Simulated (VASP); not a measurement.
Crystal: Li2IF.

```
F Li I
1.0
     3.88842    0.00000    0.00000
     0.00000    3.88842    0.00000
     0.00000    0.00000    5.17753
F Li I
1 2 1
Direct
  0.00000 0.00000 0.00000
  0.00000 0.00000 0.50000
  0.50000 0.50000 0.00000
  0.50000 0.50000 0.50000
```

Base run:

| Quantity | Value |
| --- | --- |
| Program | VASP 6.6.1 |
| Functional | PBE |
| Potentials or basis | VASP PAW PBE potentials, release 64 (F, Li_sv, I) |
| Cutoff | 750 eV |
| k mesh | 6 × 6 × 4 |
| Occupations | gaussian, width 0.01 eV |
| Spin | no spin polarisation |

Its results: band gap on the k mesh 4.23 eV; pressure 0.3 GPa.

**Question.** The run is repeated on the same cell with these changes: functional from PBE to r2SCAN; cutoff from 750 eV to 830 eV. What comes out?

**Answer.** Band gap on the k mesh 4.76 eV; pressure -0.2 GPa.

Caveats: spin-orbit coupling is left out, which moves the levels of the heavy elements; the PAW data sets were made with another functional, which shifts forces and pressure a little (at least some runs).

A k mesh can miss the band edges.

Wall time of the runs with 4 atoms in the input: PBE single point, 42 s; r2SCAN single point, 5.1 min. They ran on one MPI rank of Intel Xeon 8481C. Launch command: `mpirun -np 1 vasp_std > vasp.out`. This isn't a like-for-like benchmark. The hosts were shared with other jobs.
